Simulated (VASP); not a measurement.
Here is a VASP 6.6.1 calculation.

Contents of INCAR:

```
ALGO = Normal ; DIPOL = 0.5 0.5 0.500
EDIFF = 1E-6 ; ENCUT = 520
GGA = PE ; GGA_COMPAT = F
IDIPOL = 3 ; ISIF = 2
ISMEAR = 0 ; IVDW = 12
LASPH = T ; LCHARG = F
LDIPOL = T ; LREAL = F
LWAVE = F ; NBANDS = 19
NELM = 120 ; NELMDL = -8
PREC = Accurate ; SIGMA = 0.02
```

Contents of KPOINTS:

```
k-points
0
Gamma
  9 9 1
```

File POSCAR:

```
TiO2
1.0
    2.9270000000      0.0000000000      0.0000000000
   -1.4635000000      2.5348563569      0.0000000000
    0.0000000000      0.0000000000     32.0000000000
Ti O
1 2
Direct
    0.0000000000      0.0000000000      0.5000000000
    0.3333333333      0.6666666667      0.5302812500
    0.6666666667      0.3333333333      0.4697187500
```

Potentials or basis: VASP PAW PBE potentials, release 64 (Ti_sv, O).

Run with:

```bash
$ cat potpaw_PBE.64/Ti_sv/POTCAR potpaw_PBE.64/O/POTCAR > POTCAR
$ mpirun -np 1 vasp_std > vasp.out
```

(1) What does it give for the dispersion energy per atom?

(2) What does it give for the band gap on the k mesh?

(3) What does it give for the largest force?

Answers

(1) -0.140 eV.

(2) 2.92 eV (least direct gap 3.00 eV).

(3) 0.511 eV/Å.

Run time: the PBE+D3(BJ) single point behind this (3 atoms in its input) needed 68 s of wall time on one MPI rank of Intel Xeon 6975P-C (Granite Rapids). The host was shared with other jobs, which can slow a run.
